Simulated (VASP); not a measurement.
Wanted: the native input for a VASP 6.6.1 run.

```
Task                   : relaxation of cell and atoms
Functional             : PBE
Potentials or basis    : VASP PAW PBE potentials, release 64 (Mg, Sn_d, N)
Cutoff                 : 600 eV
k mesh                 : 4 × 4 × 4
Occupations            : gaussian, width 0.2 eV
Spin                   : no spin polarisation
Dipole correction      : no
Further INCAR settings : ALGO = Normal; EDIFF = 1e-06; IBRION = 2; EDIFFG = -0.08; NSW = 36; ISIF = 3
```

The structure of Mg3Sn2N2 lies in POSCAR:

```
Mg3Sn2N2
1.0
    2.8078991300      1.6211413200      4.4691211900
   -2.8078991300      1.6211413200      4.4691211900
    0.0000000000     -3.2422826300      4.4691211900
Mg Sn N
3 2 2
Direct
    0.0000000000      0.0000000000      0.5000000000
    0.5000000000      0.0000000000      0.0000000000
    0.0000000000      0.5000000000      0.0000000000
    0.2401300100      0.2401300100      0.2401300100
    0.7598699900      0.7598699900      0.7598699900
    0.0000000000      0.0000000000      0.0000000000
    0.5000000000      0.5000000000      0.5000000000
```

The cell was generated, and may not be a known phase.

The input as run:

INCAR

```
SYSTEM = Mg3Sn2N2
PREC = Accurate ; ENCUT = 600
EDIFF = 1E-6 ; ISMEAR = 0
SIGMA = 0.2 ; LREAL = .FALSE.
LASPH = .TRUE. ; NELM = 100
ALGO = Normal ; ISIF = 3
LWAVE = .FALSE. ; LCHARG = .FALSE.
GGA = PE ; IBRION = 2
NSW = 36 ; EDIFFG = -0.08
```

KPOINTS

```
Automatic mesh
0
G
  4 4 4
  0 0 0
```

Potentials or basis: VASP PAW PBE potentials, release 64 (Mg, Sn_d, N).

The run is started by

```sh
$ cat potpaw_PBE.64/Mg/POTCAR potpaw_PBE.64/Sn_d/POTCAR potpaw_PBE.64/N/POTCAR > POTCAR
$ mpirun -np 1 vasp_std > vasp.out
```

Results of the run:

* Relaxed volume: 17.50 Å³/atom
* Relaxed cell: a = 5.553 Å, b = 5.553 Å, c = 5.553 Å, α = 60.54°, β = 60.54°, γ = 60.54°
* Space group after relaxing (to 0.1 Å): R-3m (No. 166)
* Energy gained by relaxing: 4667.6 meV/atom
* Ionic steps: 16
* Pressure after relaxing: 0.1 GPa
* Largest force after relaxing: 0.053 eV/Å
* Band gap on the k mesh: zero (bands 22 and 23 overlap by 2.28 eV)

Caveat: spin-orbit coupling is left out, which moves the levels of the heavy elements; the relaxation stopped at a loose force limit of 0.08 eV/Å, so its end isn't a converged minimum.

Run time: 8.3 min on 1 thread of Intel(R) Xeon(R) 6975P-C (Granite Rapids), with other jobs on the host, peak memory 0.38 GiB.
